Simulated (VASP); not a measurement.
Here is a VASP 6.6.1 calculation.

File INCAR:

```
ALGO = Normal
DIPOL = 0.5 0.5 0.500
EDIFF = 1E-6
ENCUT = 400
GGA = PE
GGA_COMPAT = False
IDIPOL = 3
ISIF = 2
ISMEAR = 0
IVDW = 12
LASPH = True
LCHARG = False
LDIPOL = True
LREAL = False
LWAVE = False
NBANDS = 16
NELM = 120
NELMDL = -8
PREC = Accurate
SIGMA = 0.02
```

KPOINTS

```
k-points
0
Gamma
  9 9 1
```

The input POSCAR:

```
ZnSe
1.0
    4.0648976464      0.0000000000      0.0000000000
   -2.0324488232      3.5203046256      0.0000000000
    0.0000000000      0.0000000000     28.0000000000
Zn Se
1 1
Direct
    0.3333333333      0.6666666667      0.5046207176
    0.6666666667      0.3333333333      0.4953792824
```

Potentials or basis: VASP PAW PBE potentials, release 64 (Zn, Se).

The run is started by

```sh
$ cat potpaw_PBE.64/Zn/POTCAR potpaw_PBE.64/Se/POTCAR > POTCAR
$ mpirun -np 1 vasp_std > vasp.out
```

(1) Estimate the dispersion energy per atom.

(2) Estimate the band gap on the k mesh.

(3) Estimate the largest force.

Answers

(1) -0.136 eV.

(2) 1.88 eV.

(3) 0.008 eV/Å.

The PBE+D3(BJ) single point behind this (2 atoms in its input) needed 2.1 min on one MPI rank of Intel Xeon 8259CL. The host was shared with other jobs, which can slow a run.
